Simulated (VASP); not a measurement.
**BP: single point with PBEsol**

Crystal: BP.

```
B P
1.0
     0.00000    2.34292    2.25998
     2.25998    0.00000    2.25998
     2.25998    2.34292    0.00000
B P
1 1
Cartesian
  0.0000 0.0000 0.0000
  3.3900 3.5144 3.3900
```

This cell differs from its parent crystal: engineering shear strain xz +0.0000, normal strain along z +0.0367.

| Item | Value |
| --- | --- |
| Program | VASP 6.6.1 |
| Task | single point |
| Functional | PBEsol |
| Potentials or basis | VASP PAW PBE potentials, release 64 (B, P) |
| Cutoff | 500 eV |
| k mesh | 10 × 10 × 10 |
| Occupations | gaussian, width 0.05 eV |
| Spin | no spin polarisation |

```yaml
Pressure: -5.6 GPa
Band_gap_on_the_k_mesh: 0.89 eV (least direct gap 3.14 eV)
```

Stress tensor (GPa, compression positive):
```
 -2.35   0.00   0.00
  0.00 -12.09   0.00
  0.00   0.00  -2.35
```

Levels at points of the mesh, in eV from the valence-band top:
```csv
k point,band 1,band 2,band 3,band 4,band 5,band 6,band 7,band 8,band 9
"(0.00, 0.00, 0.00)",-15.41,-0.36,0.00,0.00,3.14,3.14,3.34,6.84,10.96
"(0.50, 0.00, 0.00)",-12.14,-9.05,-2.09,-1.62,3.30,4.51,4.69,9.74,14.02
"(0.50, 0.50, 0.00)",-10.54,-8.49,-4.33,-4.26,1.02,1.26,11.34,12.05,14.66
"(0.50, 0.00, 0.50)",-10.88,-8.81,-3.93,-3.93,1.42,1.75,11.75,11.75,14.45
```

Wall time 25 s on 1 thread of Intel Xeon 8259CL, with other jobs on the host, peak memory 0.15 GiB.

Caveat: the cell differs from its parent crystal (engineering shear strain xz +0.0000, normal strain along z +0.0367); the stress differs along the axes, from -12 to -2 GPa; the PAW data sets were made with another functional, which shifts forces and pressure a little. A k mesh can miss the band edges.
